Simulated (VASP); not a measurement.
A run of VASP 6.6.1 is set up as follows.

POSCAR

```
SnO
1.0
    3.3550050000      0.0000000000      0.0000000000
    0.0000000000      5.6741040000      0.0000000000
    0.0000000000      0.0000000000      4.2219700000
Sn O
2 2
Direct
    0.0000000000      0.2319090000      0.5131440000
    0.5000000000      0.7680910000      0.0131440000
    0.0000000000      0.8912500000      0.7368570000
    0.5000000000      0.1087500000      0.2368570000
```

The input INCAR.step1:

```
SYSTEM = SnO
PREC = Accurate
ENCUT = 660
ISMEAR = 0
SIGMA = 0.1
LREAL = .False.
LASPH = .True.
NELM = 120
NBANDS = 28
GGA = PE
ALGO = Normal
EDIFF = 1E-5
LWAVE = .True.
LCHARG = .False.
GGA_COMPAT = .False.
```

Contents of INCAR.step2:

```
SYSTEM = SnO
PREC = Accurate
ENCUT = 660
EDIFF = 1E-6
ISMEAR = 0
SIGMA = 0.1
LREAL = .False.
LASPH = .True.
NELM = 120
ALGO = Normal
ISIF = 2
LWAVE = .False.
LCHARG = .False.
METAGGA = R2SCAN
LMIXTAU = .True.
NBANDS = 28
ISTART = 1
GGA_COMPAT = .False.
```

Contents of KPOINTS:

```
regular mesh
0
Gamma
  6 4 4
  0 0 0
```

Potentials or basis: VASP PAW PBE potentials, release 64 (Sn_d, O).

The run is started by

```bash
$ cat potpaw_PBE.64/Sn_d/POTCAR potpaw_PBE.64/O/POTCAR > POTCAR
$ cp INCAR.step1 INCAR
$ mpirun -np 1 vasp_std > vasp.out
$ cp INCAR.step2 INCAR
$ mpirun -np 1 vasp_std > vasp.out
```

**Question.** Estimate the band gap on the k mesh.

**Answer.** 1.95 eV (least direct gap 2.70 eV).

**Question.** Estimate the largest force.

**Answer.** 0.517 eV/Å.

**Question.** Predict the pressure.

**Answer.** -2.7 GPa.

Forces in eV/Å, atoms in the order of the input:
```
Sn   0.000 -0.493 -0.154
Sn   0.000  0.493 -0.154
O    0.000  0.191  0.154
O    0.000 -0.191  0.154
```

Caveat: the PAW data sets were made with another functional, which shifts forces and pressure a little; spin-orbit coupling is left out, which moves the levels of the heavy elements. A k mesh can miss the band edges.

Run time: the r2SCAN single point behind this (4 atoms in its input) took 7.7 min of wall time on one MPI rank of Intel Xeon 8481C. The host was shared, so the time is rough.
